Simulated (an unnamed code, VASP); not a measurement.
Two plane-wave programs on CoO

INCAR

```
SYSTEM = CoO
PREC = Accurate
ENCUT = 1340
EDIFF = 1E-6
ISMEAR = -1
SIGMA = 0.05
LREAL = .False.
LASPH = .True.
NELM = 200
ALGO = Normal
ISIF = 2
LWAVE = .False.
LCHARG = .True.
ISPIN = 2
MAGMOM = 3.5 0
LORBIT = 11
LMAXMIX = 4
GGA = PE
LELF = .True.
LVHAR = .True.
NBANDS = 22
GGA_COMPAT = .False.
```

Contents of KPOINTS:

```
regular mesh
0
Gamma
  11 11 11
  0 0 0
```

POSCAR

```
CoO
1.0
    0.0000000000      2.1315016600      2.1315016600
    2.1315016600      0.0000000000      2.1315016600
    2.1315016600      2.1315016600      0.0000000000
Co O
1 1
Direct
    0.0000000000      0.0000000000      0.0000000000
    0.5000000000      0.5000000000      0.5000000000
```

File input.yaml:

```yaml
crystal:
  lattice:
    - [0.0, 2.13150166, 2.13150166]
    - [2.13150166, 0.0, 2.13150166]
    - [2.13150166, 2.13150166, 0.0]
  atoms:
    - { symbol: Co, position: [0.0, 0.0, 0.0], spin: 3.5 }
    - { symbol: O, position: [0.5, 0.5, 0.5] }
hamiltonian:
  xc: pbe
  pseudopotentials: { kind: paw }
magnetization:
  spin_polarized: true
kpoints:
  mp_grid: { grid: [11, 11, 11] }
scf:
  occupations: { method: fermi_dirac, width: 0.05 }
output:
  forces: true
  stress: true
  eigenvalues: true
```

Alike in both runs: task single point; functional PBE; k mesh 11 × 11 × 11; occupations fermi-dirac, width 0.05 eV; collinear spin.

|  | VASP | unnamed code |
| --- | --- | --- |
| version | VASP 6.6.1 | unnamed code |
| potentials or method | VASP PAW PBE potentials, release 64 (Co_sv, O_h) | unnamed-code PAW |
| plane-wave cutoff (eV) | 1340 | 420 |
| valence electrons in the cell | 23 | 23 |

```tsv
	VASP	unnamed code	unnamed code less VASP
gap on the k mesh at the Fermi level (eV)	none	none	-
pressure (GPa)	-2.9	-1.9	+1.01
net moment per atom (μB)	1.46	1.46	+0.003
size of the moment on the site where the two differ most (μB)	0.23	0.32	+0.090
```

Site moments also hang on the region over which each program counts them. A gap of «none» marks a metal or a gap that the smearing closes.

Time and hardware:

- unnamed code: 3.3 s of wall time on 2 threads of an Arm Neoverse V1, started by `dft run input.yaml --threads 2 --pin off --max-ram 5632MiB --backend cpu --events-out ev --progress --plain --runs-dir out`.

Each run was timed once on a shared host, so it is rough. A time includes anything else that the run computed. The unnamed code was a development build.
